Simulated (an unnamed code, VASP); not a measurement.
Zn3Se2: VASP beside the unnamed code

```
Zn Se
1.0
     4.09278    0.00000    0.00000
    -2.04639    3.54445    0.00000
     0.00000    0.00000    6.36770
Zn Se
3 2
Direct
  0.00000 0.00000 0.00000
  0.33333 0.66667 0.64500
  0.66667 0.33333 0.35500
  0.33333 0.66667 0.24500
  0.66667 0.33333 0.75500
```

Alike in both runs: task single point; functional PBE; k mesh 6 × 6 × 4; occupations gaussian, width 0.1 eV; no spin polarisation.

|  | VASP | unnamed code |
| --- | --- | --- |
| version | VASP 6.6.1 | unnamed code |
| potentials or method | VASP PAW PBE potentials, release 64 (Zn, Se) | scalar-relativistic, plane waves, PAW |
| plane-wave cutoff (eV) | 520 | 420 |
| valence electrons in the cell | 48 | 68 |

|  | VASP | unnamed code | unnamed code less VASP |
| --- | --- | --- | --- |
| gap on the k mesh at the Fermi level (eV) | none | none | - |
| pressure (GPa) | 11.4 | 11.1 | -0.25 |
| traceless stress, the component that is largest in VASP (GPa) | 0.28 | 0.31 | +0.029 |
| rms of the force components (eV/Å) | 0.171 | 0.160 | -0.0105 |

Atom by atom the forces differ by 0.011 eV/Å (rms over components). A gap of «none» marks a metal or a gap that the smearing closes. VASP's potentials hold 48 valence electrons a cell and the unnamed code's 68, so a difference there can come from the potentials and not from the codes.

Run times:

|  | VASP | unnamed code |
| --- | --- | --- |
| wall time | not given | 5.4 s |
| run on | 1 core | 1 thread |
| processor | Intel Xeon 6975P-C (Granite Rapids) | Intel Xeon Platinum 8375C (Ice Lake) |
| launch command | `mpirun -np 1 vasp_std > vasp.out` | `dft run input.yaml --threads 1 --pin off --max-ram 2560MiB --backend cpu --events-out ev --progress --plain --runs-dir out` |

Each time is that of a single run on a host shared with other jobs, which can slow it. A run may also have computed things that aren't shown. The unnamed code was a development build. These times show the scale of the cost.
